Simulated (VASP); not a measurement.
TaTlO2, 4 atoms in the cell. Symmetry: P6/mmm, No. 191, hexagonal system. The conventional cell has a = 3.669 Å, b = 3.669 Å, c = 6.216 Å, α = 90.00°, β = 90.00°, γ = 120.00°. Ta (site symmetry 6/mmm) has 6 O at 2.12 Å within 2.8 Å. Within 4.1 Å of Tl (site symmetry 6/mmm) lie 2 Ta at 3.11 Å and 6 Tl at 3.67 Å and 12 O at 3.76 Å. O (site symmetry -6m2) has 3 Ta at 2.12 Å and 3 O at 2.12 Å within 2.8 Å. The cell was generated, and may not be a known phase.

- Program: VASP 6.6.1
- Task: single point
- Functional: PBE
- Potentials or basis: VASP PAW PBE potentials, release 64 (Ta_sv_GW, Tl_d, O)
- Cutoff: 700 eV
- k mesh: 12 × 12 × 8
- Occupations: gaussian, width 0.1 eV
- Spin: no spin polarisation
- Dipole correction: no
- Further INCAR settings: ALGO = Normal; EDIFF = 1e-06; NBANDS = 27

Potentials or basis: VASP PAW PBE potentials, release 64 (Ta_sv_GW, Tl_d, O).

The run is started by

```sh
$ cat potpaw_PBE.64/Ta_sv_GW/POTCAR potpaw_PBE.64/Tl_d/POTCAR potpaw_PBE.64/O/POTCAR > POTCAR
$ mpirun -np 1 vasp_std > vasp.out
```

Hardware: 1 thread of AMD EPYC 9R45 96-Core Processor (Zen 5), on a shared host.

Question: How long does it take, and how much memory?

Answer: It took 4 min on 1 thread of AMD EPYC 9R45 96-Core Processor (Zen 5), with other jobs on the host, peak memory 0.43 GiB. Counts: scf iterations 26, k points 95.
